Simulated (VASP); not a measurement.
# MgO in VASP: notebook, part 2 of 2

VASP 6.6.1.

## Step 3: Single point, LDA

INCAR reads:

```
ALGO = Normal ; DIPOL = 0.5 0.5 0.500
EDIFF = 1E-6 ; ENCUT = 520
GGA = CA ; GGA_COMPAT = False
IDIPOL = 3 ; ISIF = 2
ISMEAR = 0 ; LASPH = True
LCHARG = True ; LDIPOL = True
LELF = True ; LREAL = False
LVACPOTAV = True ; LVHAR = True
LWAVE = False ; NBANDS = 11
NELM = 120 ; NELMDL = -8
PREC = Accurate ; SIGMA = 0.02
```

KPOINTS reads:

```
k-points
0
Gamma
  9 9 1
```

POSCAR reads:

```
MgO
1.0
    3.3330000000      0.0000000000      0.0000000000
   -1.6665000000      2.8864626708      0.0000000000
    0.0000000000      0.0000000000     28.0000000000
Mg O
1 1
Direct
    0.3333333333      0.6666666667      0.5127500000
    0.6666666667      0.3333333333      0.4872500000
```

Potentials or basis: VASP PAW LDA potentials, release 64 (Mg, O).

Launch:

```bash
$ cat potpaw_LDA.64/Mg/POTCAR potpaw_LDA.64/O/POTCAR > POTCAR
$ mpirun -np 1 vasp_std > vasp.out
```

OUTCAR:

```text
EDIFF = 1E-6
   ENCUT = 520
   GGA = CA
   ISIF = 2
   ISMEAR = 0
   LASPH = True
   LREAL = False
   NELM = 120
   NELMDL = -8
   PREC = Accurate

 ion  position               nearest neighbor table
   1  0.333  0.667  0.513-   2 2.05   2 2.05   2 2.05
   2  0.667  0.333  0.487-   1 2.05   1 2.05   1 2.05

  LATTYP: Found a hexagonal cell.
 ALAT       =     3.3330000000
 C/A-ratio  =     8.4008400840

  Lattice vectors:
[... 345 lines left out ...]

  FORCE on cell =-STRESS in cart. coord.  units (eV):
  Direction    XX          YY          ZZ          XY          YZ          ZX
  --------------------------------------------------------------------------------------
  -------------------------------------------------------------------------------------
  Total       -2.8133104     -2.8133104     -2.6676631     -0.0000000     -0.0000000      0.0000000
  in kB      -16.7328123    -16.7328123    -15.8665417     -0.0000000     -0.0000000      0.0000000
  external PRESSURE =     -16.4440554 kB  Pullay stress =       0.0000000 kB

 VOLUME and BASIS-vectors are now :
 -----------------------------------------------------------------------------
  energy-cutoff  :      520.00
  volume of cell :      269.38
      direct lattice vectors                 reciprocal lattice vectors
     3.333000000  0.000000000  0.000000000     0.300030003  0.173222403  0.000000000
    -1.666500000  2.886462671  0.000000000     0.000000000  0.346444806  0.000000000
     0.000000000  0.000000000 28.000000000     0.000000000  0.000000000  0.035714286

 POSITION                                       TOTAL-FORCE (eV/Angst)
 -----------------------------------------------------------------------------------
     -0.00000      1.92431     14.35700        -0.000000     -0.000000     -3.744510
      1.66650      0.96215     13.64300         0.000000      0.000000      3.744510
 -----------------------------------------------------------------------------------
    total drift:                                0.000000     -0.000000     -0.000243

  FREE ENERGIE OF THE ION-ELECTRON SYSTEM (eV)
  ---------------------------------------------------
  free  energy   TOTEN  =       -10.6143717263 eV

  energy  without entropy=      -10.6143717263  energy(sigma->0) =      -10.61437173

 vacuum level on the upper side and lower side of the slab        -1.946         3.237
```

OSZICAR:

```text
N       E                     dE             d eps       ncg     rms          rms(c)
DAV:   1     0.668537393449E+02    0.66854E+02   -0.25330E+03   272   0.466E+02
DAV:   2    -0.276887762047E+01   -0.69623E+02   -0.61646E+02   425   0.976E+01
DAV:   3    -0.140543426221E+02   -0.11285E+02   -0.11267E+02   335   0.563E+01
[... 19 lines left out ...]
DAV:  23    -0.106143621553E+02   -0.66919E-05   -0.31922E-07   325   0.160E-03    0.126E-03
DAV:  24    -0.106143691115E+02   -0.69562E-05   -0.11388E-06   291   0.251E-03    0.643E-04
DAV:  25    -0.106143703237E+02   -0.12122E-05   -0.97446E-08   312   0.932E-04    0.114E-04
DAV:  26    -0.106143715377E+02   -0.12141E-05   -0.27969E-08   282   0.605E-04    0.123E-04
DAV:  27    -0.106143717263E+02   -0.18852E-06   -0.37413E-09   335   0.217E-04
   1 F= -.10614372E+02 E0= -.10614372E+02  d E =-.437507E-20
```

stdout:

```text
POSCAR found type information on POSCAR MgO
 POSCAR found :  2 types and       2 ions
 scaLAPACK will be used
 LDA part: xc-table for (Slater(with rela. corr.)+CA(PZ))
 , standard interpolation
 POSCAR, INCAR and KPOINTS ok, starting setup
 FFT: planning ... GRIDC
 FFT: planning ... GRID_SOFT
 FFT: planning ... GRID
 WAVECAR not read
 entering main loop
 -----------------------------------------------------------------------------
|                                                                             |
|           W    W    AA    RRRRR   N    N  II  N    N   GGGG   !!!           |
|           W    W   A  A   R    R  NN   N  II  NN   N  G    G  !!!           |
|           W    W  A    A  R    R  N N  N  II  N N  N  G       !!!           |
|           W WW W  AAAAAA  RRRRR   N  N N  II  N  N N  G  GGG   !            |
|           WW  WW  A    A  R   R   N   NN  II  N   NN  G    G                |
|           W    W  A    A  R    R  N    N  II  N    N   GGGG   !!!           |
|                                                                             |
|     Did not find any points to average over, which means that no vacuum     |
|     field-free region was found. Please increase the size of  your cell     |
|     in the dimension of the dipole correction to obtain accurate            |
|     workfunction values.                                                    |
|                                                                             |
 -----------------------------------------------------------------------------
```

Wall time 79 s (1 thread of Intel Xeon Platinum 8259CL at 2.50GHz (Skylake/Cascade Lake), shared host); peak memory 0.32 GiB.

What came out:

| Quantity | Value |
| --- | --- |
| Free energy | -10.6144 eV |
| Largest force | 3.745 eV/Å |
| Band gap on the k mesh | 1.17 eV |

Forces in eV/Å, atoms in the order of the input:
```
Mg   0.000  0.000 -3.745
O    0.000  0.000  3.745
```

## Step 4: Single point, LDA

INCAR reads:

```
SYSTEM = MgO
PREC = Accurate
ENCUT = 520
EDIFF = 1E-6
ISMEAR = 0
SIGMA = 0.02
LREAL = .False.
LASPH = .True.
NELM = 120
ALGO = Normal
ISIF = 2
LWAVE = .False.
LCHARG = .True.
LDIPOL = .True.
IDIPOL = 3
DIPOL = 0.5 0.5 0.500
GGA = CA
LELF = .True.
LVHAR = .True.
LVACPOTAV = .True.
NBANDS = 11
GGA_COMPAT = .False.
NELMDL = -8
```

KPOINTS reads:

```
Automatic mesh
0
Gamma
  9 9 1
  0 0 0
```

POSCAR reads:

```
MgO
1.0
    3.3330000000      0.0000000000      0.0000000000
   -1.6665000000      2.8864626708      0.0000000000
    0.0000000000      0.0000000000     28.0000000000
Mg O
1 1
Direct
    0.3333333333      0.6666666667      0.5178571429
    0.6666666667      0.3333333333      0.4821428571
```

Launch:

```bash
$ cat potpaw_LDA.64/Mg/POTCAR potpaw_LDA.64/O/POTCAR > POTCAR
$ mpirun -np 1 vasp_std > vasp.out
```

Wall time 74 s (1 thread of Intel Xeon Platinum 8259CL at 2.50GHz (Skylake/Cascade Lake), shared host); peak memory 0.32 GiB.

The run converged. Its results:

```yaml
Free_energy: -9.3755 eV
Largest_force: 4.840 eV/Å
Band_gap_on_the_k_mesh: 0.18 eV
```

Forces on the atoms (eV/Å):
```
Mg   0.000  0.000 -4.840
O    0.000  0.000  4.840
```

Levels at points of the mesh, in eV from the valence-band top:
```csv
k point,band 1,band 2,band 3,band 4,band 5,band 6,band 7,band 8,band 9
"(0.00, 0.00, 0.00)",-15.14,-2.74,0.00,0.00,0.18,2.65,3.22,4.22,5.42
```

Caveat: semilocal functionals underestimate gaps, and a narrow one can read as zero.

## Step 5: Single point, LDA

This run uses another cell than the first one.

INCAR reads:

```
SYSTEM = MgO
ALGO = Normal ; DIPOL = 0.5 0.5 0.500
EDIFF = 1E-6 ; ENCUT = 520
GGA = CA ; GGA_COMPAT = .False.
IDIPOL = 3 ; ISIF = 2
ISMEAR = 0 ; LASPH = .True.
LCHARG = .False. ; LDIPOL = .True.
LREAL = .False. ; LWAVE = .False.
NBANDS = 11 ; NELM = 120
NELMDL = -8 ; PREC = Accurate
SIGMA = 0.02
```

KPOINTS reads:

```
k-points
0
Gamma
  9 9 1
  0 0 0
```

POSCAR reads:

```
MgO
1.0
    3.3740000000      0.0000000000      0.0000000000
   -1.6870000000      2.9219697124      0.0000000000
    0.0000000000      0.0000000000     28.0000000000
Mg O
1 1
Direct
    0.3333333333      0.6666666667      0.5051071429
    0.6666666667      0.3333333333      0.4948928571
```

Potentials or basis: VASP PAW LDA potentials, release 64 (Mg, O).

Launch:

```bash
$ cat potpaw_LDA.64/Mg/POTCAR potpaw_LDA.64/O/POTCAR > POTCAR
$ mpirun -np 1 vasp_std > vasp.out
```

OUTCAR:

```text
SYSTEM = MgO
   EDIFF = 1E-6
   ENCUT = 520
   GGA = CA
   ISIF = 2
   ISMEAR = 0
   LASPH = .True.
   LREAL = .False.
   NELM = 120
   NELMDL = -8
   PREC = Accurate

 ion  position               nearest neighbor table
   1  0.333  0.667  0.505-   2 1.97   2 1.97   2 1.97
   2  0.667  0.333  0.495-   1 1.97   1 1.97   1 1.97

  LATTYP: Found a hexagonal cell.
 ALAT       =     3.3740000000
 C/A-ratio  =     8.2987551867

  Lattice vectors:

[... 345 lines left out ...]
 vacuum level on the upper side and lower side of the slab       (xc-potential included)        -1.245         1.225

  FORCE on cell =-STRESS in cart. coord.  units (eV):
  Direction    XX          YY          ZZ          XY          YZ          ZX
  --------------------------------------------------------------------------------------
  -------------------------------------------------------------------------------------
  Total       -2.9464982     -2.9464982     -0.4739916     -0.0000000     -0.0000000      0.0000000
  in kB      -17.1016470    -17.1016470     -2.7510751     -0.0000000     -0.0000000      0.0000000
  external PRESSURE =     -12.3181230 kB  Pullay stress =       0.0000000 kB

 VOLUME and BASIS-vectors are now :
 -----------------------------------------------------------------------------
  energy-cutoff  :      520.00
  volume of cell :      276.04
      direct lattice vectors                 reciprocal lattice vectors
     3.374000000  0.000000000  0.000000000     0.296384114  0.171117448  0.000000000
    -1.687000000  2.921969712  0.000000000     0.000000000  0.342234896  0.000000000
     0.000000000  0.000000000 28.000000000     0.000000000  0.000000000  0.035714286

 POSITION                                       TOTAL-FORCE (eV/Angst)
 -----------------------------------------------------------------------------------
     -0.00000      1.94798     14.14300         0.000000      0.000000     -1.608367
      1.68700      0.97399     13.85700        -0.000000     -0.000000      1.608367
 -----------------------------------------------------------------------------------
    total drift:                                0.000000      0.000000     -0.000387

  FREE ENERGIE OF THE ION-ELECTRON SYSTEM (eV)
  ---------------------------------------------------
  free  energy   TOTEN  =       -11.7040861223 eV

  energy  without entropy=      -11.7040861223  energy(sigma->0) =      -11.70408612

 vacuum level on the upper side and lower side of the slab        -0.726         1.835
```

Wall time 66 s (1 thread of Intel Xeon Platinum 8259CL at 2.50GHz (Skylake/Cascade Lake), shared host); peak memory 0.32 GiB.

Results:

* Free energy: -11.7041 eV
* Largest force: 1.608 eV/Å
* Band gap on the k mesh: 2.61 eV (least direct gap 2.90 eV)

Forces in eV/Å, atoms in the order of the input:
```
Mg   0.000  0.000 -1.608
O    0.000  0.000  1.608
```

## Step 6: Single point, LDA

This run uses another cell than the first one.

INCAR reads:

```
SYSTEM = MgO
ALGO = Normal
DIPOL = 0.5 0.5 0.500
EDIFF = 1E-6
ENCUT = 520
GGA_COMPAT = .False.
IDIPOL = 3
ISIF = 2
ISMEAR = -1
LASPH = .True.
LCHARG = .False.
LDIPOL = .True.
LREAL = .False.
LWAVE = .False.
NBANDS = 11
NELM = 120
NELMDL = -8
PREC = Accurate
SIGMA = 0.02
```

KPOINTS is that of step 5.

POSCAR reads:

```
MgO
1.0
    3.1240000000      0.0000000000      0.0000000000
   -1.5620000000      2.7054633614      0.0000000000
    0.0000000000      0.0000000000     28.0000000000
Mg O
1 1
Direct
    0.3333333333      0.6666666667      0.5076607143
    0.6666666667      0.3333333333      0.4923392857
```

Potentials or basis: VASP PAW LDA potentials, release 64 (Mg, O).

Launch:

```bash
$ cat potpaw_LDA.64/Mg/POTCAR potpaw_LDA.64/O/POTCAR > POTCAR
$ mpirun -np 1 vasp_std > vasp.out
```

It took 38 s on 1 thread of Intel Xeon 8481C, shared host; peak memory 0.26 GiB.

The run converged. Its results:

| Item | Value |
| --- | --- |
| Free energy | -11.5269 eV |
| Largest force | 1.898 eV/Å |
| Band gap on the k mesh | 2.18 eV |

Forces in eV/Å, atoms in the order of the input:
```
Mg   0.000  0.000 -1.898
O    0.000  0.000  1.898
```

Levels at points of the mesh, in eV from the valence-band top:
| k point | band 1 | band 2 | band 3 | band 4 | band 5 | band 6 | band 7 | band 8 |
| --- | --- | --- | --- | --- | --- | --- | --- | --- |
| (0.00, 0.00, 0.00) | -15.18 | -1.48 | 0.00 | 0.00 | 2.18 | 4.23 | 4.76 | 5.72 |

## Step 7: Summary

```csv
cell,smearing,gap on the mesh (eV),largest force (eV/Å)
"a = 3.333, b = 3.333, c = 28.000 Å, angles 90.0, 90.0, 120.0°, 2 atoms, atomic positions A",gaussian 0.02 eV,2.20,2.34
"a = 3.333, b = 3.333, c = 28.000 Å, angles 90.0, 90.0, 120.0°, 2 atoms, atomic positions B",gaussian 0.02 eV,1.17,3.74
"a = 3.333, b = 3.333, c = 28.000 Å, angles 90.0, 90.0, 120.0°, 2 atoms, atomic positions C",gaussian 0.02 eV,0.18,4.84
"a = 3.374, b = 3.374, c = 28.000 Å, angles 90.0, 90.0, 120.0°, 2 atoms, atomic positions D",gaussian 0.02 eV,2.61,1.61
"a = 3.124, b = 3.124, c = 28.000 Å, angles 90.0, 90.0, 120.0°, 2 atoms, atomic positions A",fermi-dirac 0.02 eV,2.18,1.90
```

Alike in all rows: task single point; level LDA; potentials or basis VASP PAW LDA potentials, release 64 (Mg, O); no spin polarisation; k mesh 9 × 9 × 1; cutoff (eV) 520.

Caveats: semilocal functionals underestimate gaps, and a narrow one can read as zero (at least some runs).

Total energies depend on the potentials used, so only differences within one code and one set of settings carry meaning.
